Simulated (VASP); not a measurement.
Here is a VASP 6.6.1 calculation.

File INCAR:

```
SYSTEM = H3C18N
PREC     = Accurate       ! precision mode
ENCUT    = 520            ! plane-wave cutoff, eV
EDIFF    = 1E-6           ! SCF threshold, eV
ISMEAR   = 0              ! smearing method
SIGMA    = 0.05           ! smearing width, eV
LREAL    = Auto         
LASPH    = .TRUE.         ! aspherical terms in the spheres
NELM     = 80             ! most SCF steps
ALGO     = Normal         ! electronic algorithm
ISIF     = 2              ! what is computed and relaxed
LWAVE    = .FALSE.        ! write WAVECAR
LCHARG   = .FALSE.        ! write CHGCAR
GGA      = PE             ! functional
IVDW     = 12             ! dispersion correction
NBANDS   = 57             ! bands
```

KPOINTS

```
Automatic mesh
0
G
  2 2 1
  0 0 0
```

POSCAR

```
H3C18N
1.0
    7.3980000000      0.0000000000      0.0000000000
   -3.6990000000      6.4068560000      0.0000000000
    0.0000000000      0.0000000000     13.0000000000
C N H
18 1 3
Direct
    0.0046940486      0.0021655075      0.0541688404
    0.2285293433      0.1140492226      0.0538528511
    0.0050196248      0.3375738977      0.0541981420
    0.2281734714      0.4491661193      0.0538469543
    0.0068688202      0.6706393349      0.0544138327
    0.2264261801      0.7804405573      0.0544289805
    0.3383288340      0.0043369619      0.0542325430
    0.5615377561      0.1158718699      0.0544135630
    0.3400896769      0.3371648477      0.0535081379
    0.5596844083      0.4470356732      0.0539545626
    0.3379804778      0.6687823671      0.0542781146
    0.5619817281      0.7808069678      0.0543731723
    0.6735514717      0.0039634963      0.0544694783
    0.8931291092      0.1137065564      0.0542903125
    0.6713622990      0.3354538512      0.0543476576
    0.8952818444      0.4474160815      0.0544096013
    0.6717633458      0.6710392944      0.0542705702
    0.8949100022      0.7826277043      0.0543541418
    0.3082485130      0.3497689915      0.3087755773
    0.2845013516      0.4662806779      0.2821736961
    0.3543543250      0.3858948240      0.3836539986
    0.4350648185      0.3654447455      0.2695853417
```

Potentials or basis: VASP PAW PBE potentials, release 64 (C, N, H).

Launch:

```sh
$ cat potpaw_PBE.64/C/POTCAR potpaw_PBE.64/N/POTCAR potpaw_PBE.64/H/POTCAR > POTCAR
$ mpirun -np 1 vasp_std > vasp.out
```

Question: Estimate the largest force.

Answer: 0.062 eV/Å.

Question: What does it give for the dispersion energy per atom?

Answer: -0.080 eV.

Forces in eV/Å, atoms in the order of the input:
```
C   -0.008  0.005  0.001
C   -0.003  0.004 -0.001
C    0.006 -0.005 -0.003
C   -0.001 -0.011 -0.001
C   -0.008 -0.010  0.000
C    0.005  0.001  0.003
C    0.011 -0.002  0.002
C    0.002 -0.004  0.000
C   -0.010 -0.004  0.007
C    0.016  0.012 -0.001
C    0.015  0.014  0.001
C   -0.009  0.001  0.001
C    0.005 -0.007 -0.001
C   -0.003  0.003 -0.001
C   -0.007  0.007 -0.003
C    0.000  0.007  0.003
C   -0.008 -0.004 -0.001
C    0.003 -0.005  0.000
N    0.022  0.057  0.011
H   -0.013 -0.017 -0.011
H   -0.013 -0.019  0.003
H   -0.002 -0.021 -0.008
```

Caveat: the k points lie up to 0.49 Å⁻¹ apart.

Timing: the PBE+D3(BJ) single point behind this (22 atoms in its input) took 7.8 min (wall time) on one MPI rank of Intel Xeon 8259CL. The host was shared with other jobs, which can slow a run.
